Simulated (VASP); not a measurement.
# Ta2AlF3 (R-3m) in VASP: further runs

Runs on Ta2AlF3. Level: PBE. Tasks: single point.

Program: VASP 6.6.1. These are calculated values, not measurements. Logs are shortened: lines on timing, memory, paths and dates and some standing lists are left out, and cuts for length are marked.

## (1) The cell of the first run

It takes space group R-3m (No. 166, trigonal). Conventional cell: a = 4.710 Å, b = 4.710 Å, c = 14.296 Å, α = 90.00°, β = 90.00°, γ = 120.00°. Within 2.9 Å of Ta (site symmetry 3m) lie 3 F at 2.11 Å and 3 Al at 2.82 Å. Al (site symmetry -3m) has 6 F at 2.74 Å and 6 Ta at 2.82 Å within 3.6 Å. F (site symmetry 2/m) has 2 Ta at 2.11 Å and 4 F at 2.36 Å and 2 Al at 2.74 Å within 2.8 Å.

The cell was generated, and may not be a known phase.

## (2) Single point, PBE

INCAR reads:

```
SYSTEM = Ta2AlF3
PREC = Accurate
ENCUT = 520
EDIFF = 1E-6
ISMEAR = 0
SIGMA = 0.1
LREAL = .FALSE.
LASPH = .TRUE.
NELM = 60
ALGO = Normal
ISIF = 2
LWAVE = .FALSE.
LCHARG = .FALSE.
GGA = PE
NBANDS = 32
```

KPOINTS reads:

```
Automatic mesh
0
G
  12 12 12
  0 0 0
```

POSCAR reads:

```
Ta2AlF3
1.0
    2.3550564821      1.3596924939      4.7653298722
   -2.3550564821      1.3596924939      4.7653298722
    0.0000000000     -2.7193849878      4.7653298722
Ta Al F
2 1 3
Direct
    0.7799754236      0.7799754236      0.7799754236
    0.2200245764      0.2200245764      0.2200245764
    0.5000000000      0.5000000000      0.5000000000
    0.5000000000      0.5000000000      0.0000000000
    0.0000000000      0.5000000000      0.5000000000
    0.5000000000      0.0000000000      0.5000000000
```

Potentials or basis: VASP PAW PBE potentials, release 64 (Ta_pv, Al, F).

On the command line:

```bash
$ cat potpaw_PBE.64/Ta_pv/POTCAR potpaw_PBE.64/Al/POTCAR potpaw_PBE.64/F/POTCAR > POTCAR
$ mpirun -np 1 vasp_std > vasp.out
```

OUTCAR:

```text
SYSTEM = Ta2AlF3
   PREC = Accurate
   ENCUT = 520
   EDIFF = 1E-6
   ISMEAR = 0
   LREAL = .FALSE.
   LASPH = .TRUE.
   NELM = 60
   ISIF = 2
   GGA = PE

 ion  position               nearest neighbor table
   1  0.780  0.780  0.780-   5 2.11   6 2.11   4 2.11   3 2.82   3 2.82   3 2.82   2 3.12   2 3.12
                             2 3.12
   2  0.220  0.220  0.220-   5 2.11   6 2.11   4 2.11   3 2.82   3 2.82   3 2.82   1 3.12   1 3.12
                             1 3.12
   3  0.500  0.500  0.500-   2 2.82   2 2.82   1 2.82   1 2.82   2 2.82   1 2.82
   4  0.500  0.500  0.000-   1 2.11   2 2.11
   5  0.000  0.500  0.500-   1 2.11   2 2.11
   6  0.500  0.000  0.500-   1 2.11   2 2.11

  LATTYP: Found a trigonal (rhomboedric) cell.
 ALAT       =     5.4866586829
 COS(alpha) =     0.6315175891

  Lattice vectors:

 A1 = (   2.3550564821,   1.3596924939,   4.7653298722)
 A2 = (  -2.3550564821,   1.3596924939,   4.7653298722)
 A3 = (   0.0000000000,  -2.7193849878,   4.7653298722)

Analysis of symmetry for initial positions (statically):
=====================================================================
 Subroutine PRICEL returns:
 Original cell was already a primitive cell.

 Routine SETGRP: Setting up the symmetry group for a
 trigonal (rhombohedral) supercell.

 Subroutine GETGRP returns: Found 12 space group operations
 (whereof 12 operations were pure point group operations)
 out of a pool of 12 trial point group operations.

The static configuration has the point symmetry D_3d.

Analysis of symmetry for dynamics (positions and initial velocities):
=====================================================================
 Subroutine PRICEL returns:
 Original cell was already a primitive cell.

 Routine SETGRP: Setting up the symmetry group for a
 trigonal (rhombohedral) supercell.

 Subroutine GETGRP returns: Found 12 space group operations
 (whereof 12 operations were pure point group operations)
 out of a pool of 12 trial point group operations.

The dynamic configuration has the point symmetry D_3d.

 Subroutine INISYM returns: Found 12 space group operations
 (whereof 12 operations are pure point group operations),
 and found     1 'primitive' translations

----------------------------------------------------------------------------------------

                                     Primitive cell

  volume of cell :      91.5559

  direct lattice vectors                    reciprocal lattice vectors
     2.355056482  1.359692494  4.765329872     0.212309133  0.122576735  0.069949687
    -2.355056482  1.359692494  4.765329872    -0.212309133  0.122576735  0.069949687
     0.000000000 -2.719384988  4.765329872     0.000000000 -0.245153470  0.069949687

  length of vectors
     5.486658683  5.486658683  5.486658683     0.254937605  0.254937605  0.254937605

  position of ions in fractional coordinates (direct lattice)
     0.779975424  0.779975424  0.779975424
     0.220024576  0.220024576  0.220024576
     0.500000000  0.500000000  0.500000000
     0.500000000  0.500000000  0.000000000
     1.000000000  0.500000000  0.500000000
     0.500000000  1.000000000  0.500000000

  ion indices of the primitive-cell ions
   primitive index   ion index
                 1           1
                 2           2
                 3           3
                 4           4
                 5           5
                 6           6

----------------------------------------------------------------------------------------

 KPOINTS: Automatic mesh

Automatic generation of k-mesh.
 Grid dimensions read from file:
 generate k-points for:   12   12   12

 Generating k-lattice:

  Cartesian coordinates                     Fractional coordinates (reciprocal lattice)
     0.017692428  0.010214728  0.005829141     0.083333333 -0.000000000  0.000000000
    -0.017692428  0.010214728  0.005829141    -0.000000000  0.083333333  0.000000000
     0.000000000 -0.020429456  0.005829141     0.000000000  0.000000000  0.083333333

  Length of vectors
     0.021244800  0.021244800  0.021244800

  Shift w.r.t. Gamma in fractional coordinates (k-lattice)
     0.000000000  0.000000000  0.000000000

 Subroutine IBZKPT returns following result:
 ===========================================

 Found    189 irreducible k-points:

 Following reciprocal coordinates:
            Coordinates               Weight
  0.000000  0.000000  0.000000      1.000000
  0.083333  0.000000 -0.000000      6.000000
  0.166667 -0.000000 -0.000000      6.000000
  0.250000  0.000000 -0.000000      6.000000
  0.333333  0.000000 -0.000000      6.000000
  0.416667  0.000000 -0.000000      6.000000
[... 16 lines left out ...]
  0.500000  0.166667 -0.000000     12.000000
 -0.416667  0.166667  0.000000     12.000000
 [... further k-points ...]
   k-points           NKPTS =    189   k-points in BZ     NKDIM =    189   number of bands    NBANDS=     32
   number of dos      NEDOS =    301   number of ions     NIONS =      6
   total plane-waves  NPLWV =  74088
   dimension x,y,z NGX =    42 NGY =   42 NGZ =   42
   dimension x,y,z NGXF=    84 NGYF=   84 NGZF=   84
   ions per type =               2   1   3
   NGX,Y,Z   is equivalent  to a cutoff of  12.73, 12.73, 12.73 a.u.
   NGXF,Y,Z  is equivalent  to a cutoff of  25.45, 25.45, 25.45 a.u.
 SYSTEM =  Ta2AlF3
   PREC   = accura    normal or accurate (medium, high low for compatibility)
   ISTART =      0    job   : 0-new  1-cont  2-samecut
   ICHARG =      2    charge: 1-file 2-atom 10-const
   ISPIN  =      1    spin polarized calculation?
   LNONCOLLINEAR =      F non collinear calculations
   LSORBIT =      F    spin-orbit coupling
   LASPH  =      T    aspherical Exc in radial PAW
   ENCUT  =  520.0 eV  38.22 Ry    6.18 a.u.  10.20 10.20 10.20*2*pi/ulx,y,z
   NELM   =     60;   NELMIN=  2; NELMDL= -5     # of ELM steps
   EDIFF  = 0.1E-05   stopping-criterion for ELM
   LREAL  =      F    real-space projection
   EDIFFG = 0.1E-04   stopping-criterion for IOM
   NSW    =      0    number of steps for IOM
   IBRION =     -1    ionic relax: 0-MD 1-quasi-New 2-CG
   NFREE  =      0    steps in history (QN), initial steepest desc. (CG)
   ISIF   =      2    stress and relaxation
   ISYM   =      2    0-nonsym 1-usesym 2-fastsym
   POTIM  = 0.5000    time-step for ionic-motion
   TEBEG  =    0.0;   TEEND  =   0.0 temperature during run
   PSTRESS=    0.0 pullay stress
   NELECT =      46.0000    total number of electrons
   NUPDOWN=      -1.0000    fix difference up-down
   EMIN   =  10.00;   EMAX   =-10.00  energy-range for DOS
   EFERMI =   0.00;   METHOD = LEGACY
   ISMEAR =     0;   SIGMA  =   0.10  broadening in eV -4-tet -1-fermi 0-gaus
   EFERMI_NEDOS =   21; number of points for ismear=-14 and -15
   IALGO  =     38    algorithm
   IMIX   =      4    mixing-type and parameters
     AMIX     =   0.40;   BMIX     =  1.00
     AMIX_MAG =   1.60;   BMIX_MAG =  1.00
  volume/ion in A,a.u.               =      15.26       102.97
  Fermi-wavevector in a.u.,A,eV,Ry     =   1.301464  2.459410 23.045650  1.693807
  Thomas-Fermi vector in A             =   2.432596
   LORBIT       =      0    0 simple, 1 ext, 2 COOP (PROOUT), +10 PAW based schemes
   GGA     = PE    functional components
   LHFCALC =     F    Hartree Fock is set to
   AEXX    =    0.0000 exact exchange contribution
   IVDW    =     0    specifies the selected vdW correction
   LEPSILON=     F    determine dielectric tensor
   LRPA    =     F    only Hartree local field effects (RPA)
 non-spin polarized calculation
 Gauss-broadening in eV      SIGMA  =   0.10
  energy-cutoff  :      520.00
  volume of cell :       91.56
 maximum number of plane-waves:      2493
 NGX is ok and might be reduce to    42

 number of electron      46.0000001 magnetization

 Free energy of the ion-electron system (eV)
  ---------------------------------------------------
  ext. energy  EPLUGINS =         0.00000000
  ---------------------------------------------------
  free energy    TOTEN  =       -40.51279087 eV

  energy without entropy =      -40.49056634  energy(sigma->0) =      -40.50167861

 E-fermi :   4.1314     XC(G=0): -10.4958

 val. band max:        4.1296755752   @ k =  -0.2500   0.2500   0.0000
 cond. band min:       4.1357454834   @ k =  -0.2500   0.4167   0.2500
 fundamental gap:      0.0060699082
 Fermi energy:         4.1313665973

 k-point     1 :       0.0000    0.0000    0.0000
  band No.  band energies     occupation
      1     -31.4821      2.00000
      2     -31.3145      2.00000
      3     -31.2069      2.00000
      4     -31.2069      2.00000
      5     -31.0261      2.00000
      6     -31.0261      2.00000
[... 24 lines left out ...]
     31      10.1554      0.00000
     32      11.2774      0.00000

 k-point     2 :       0.0833    0.0000   -0.0000
  band No.  band energies     occupation
      1     -31.4795      2.00000
      2     -31.3187      2.00000
      3     -31.2062      2.00000
      4     -31.2033      2.00000
      5     -31.0288      2.00000
      6     -31.0271      2.00000
[... 24 lines left out ...]
     31      10.0891      0.00000
     32      10.2959      0.00000

 k-point     3 :       0.1667   -0.0000   -0.0000
  band No.  band energies     occupation
      1     -31.4721      2.00000
      2     -31.3302      2.00000
      3     -31.2043      2.00000
      4     -31.1938      2.00000
      5     -31.0365      2.00000
      6     -31.0297      2.00000
[... 24 lines left out ...]
     31       9.6385      0.00000
     32      10.0232      0.00000

 k-point     4 :       0.2500    0.0000   -0.0000
  band No.  band energies     occupation
      1     -31.4603      2.00000
      2     -31.3463      2.00000
      3     -31.2015      2.00000
      4     -31.1811      2.00000
      5     -31.0478      2.00000
      6     -31.0333      2.00000
[... 654 lines left out ...]
     31       9.3202      0.00000
     32       9.7500      0.00000

 k-point    23 :       0.5000    0.1667   -0.0000
  band No.  band energies     occupation
      1     -31.4258      2.00000
      2     -31.3999      2.00000
      3     -31.2107      2.00000
      4     -31.1330      2.00000
      5     -31.0789      2.00000
      6     -31.0282      2.00000
[... 24 lines left out ...]
     31       9.2855      0.00000
     32       9.6603      0.00000

 k-point    24 :      -0.4167    0.1667    0.0000
  band No.  band energies     occupation
      1     -31.4185      2.00000
      2     -31.4069      2.00000
      3     -31.2111      2.00000
      4     -31.1253      2.00000
      5     -31.0885      2.00000
      6     -31.0269      2.00000
[... 24 lines left out ...]
     31       9.2186      0.00000
     32       9.5753      0.00000

 [... further k-points ...]

------------------------ aborting loop because EDIFF is reached ----------------------------------------

  FORCE on cell =-STRESS in cart. coord.  units (eV):
  Direction    XX          YY          ZZ          XY          YZ          ZX
  --------------------------------------------------------------------------------------
  -------------------------------------------------------------------------------------
  Total       -0.0394238     -0.0394238      0.1016802      0.0000000      0.0000000      0.0000000
  in kB       -0.6898955     -0.6898955      1.7793477      0.0000000      0.0000000      0.0000000
  external PRESSURE =       0.1331856 kB  Pullay stress =       0.0000000 kB

 VOLUME and BASIS-vectors are now :
 -----------------------------------------------------------------------------
  energy-cutoff  :      520.00
  volume of cell :       91.56
      direct lattice vectors                 reciprocal lattice vectors
     2.355056482  1.359692494  4.765329872     0.212309133  0.122576735  0.069949687
    -2.355056482  1.359692494  4.765329872    -0.212309133  0.122576735  0.069949687
     0.000000000 -2.719384988  4.765329872     0.000000000 -0.245153470  0.069949687

 POSITION                                       TOTAL-FORCE (eV/Angst)
 -----------------------------------------------------------------------------------
      0.00000      0.00000     11.15052        -0.000000     -0.000000      0.082286
      0.00000      0.00000      3.14547        -0.000000      0.000000     -0.082286
      0.00000      0.00000      7.14799        -0.000000     -0.000000      0.000000
      0.00000      1.35969      4.76533         0.000000     -0.000000      0.000000
     -1.17753     -0.67985      4.76533         0.000000     -0.000000      0.000000
      1.17753     -0.67985      4.76533        -0.000000     -0.000000      0.000000
 -----------------------------------------------------------------------------------
    total drift:                               -0.000000     -0.000000     -0.000000

  FREE ENERGIE OF THE ION-ELECTRON SYSTEM (eV)
  ---------------------------------------------------
  free  energy   TOTEN  =       -40.5127908730 eV

  energy  without entropy=      -40.4905663448  energy(sigma->0) =      -40.50167861
```

Wall time 12 min (1 thread of Intel Xeon Platinum 8259CL at 2.50GHz (Skylake/Cascade Lake), shared host); peak memory 0.6 GiB.

Results:

| Quantity | Value |
| --- | --- |
| Free energy | -40.5128 eV |
| Pressure | 0.0 GPa |
| Largest force | 0.082 eV/Å |
| Band gap on the k mesh | zero (bands 23 and 24 overlap by 1.02 eV) |

Forces on the atoms (eV/Å):
```
Ta   0.000  0.000  0.082
Ta   0.000  0.000 -0.082
Al   0.000  0.000  0.000
F    0.000  0.000  0.000
F    0.000  0.000  0.000
F    0.000  0.000  0.000
```

Levels at points of the mesh, in eV from the Fermi level:
| k point | band 21 | band 22 | band 23 | band 24 | band 25 | band 26 |
| --- | --- | --- | --- | --- | --- | --- |
| (0.00, 0.00, 0.00) | -1.45 | -0.83 | -0.83 | -0.21 | 1.75 | 1.89 |
| (0.50, 0.00, 0.00) | -0.95 | -0.74 | 0.44 | 0.62 | 0.99 | 1.10 |
| (0.50, 0.50, 0.00) | -1.23 | -0.96 | -0.17 | 0.31 | 0.64 | 0.75 |
| (0.50, 0.50, 0.50) | -2.29 | -1.78 | 0.19 | 0.19 | 2.69 | 2.69 |

Caveat: spin-orbit coupling is left out, which moves the levels of the heavy elements.

(Part 1 of 2 ends here.)

The gap in the log of VASP goes by the Fermi energy; the results here count the filled bands.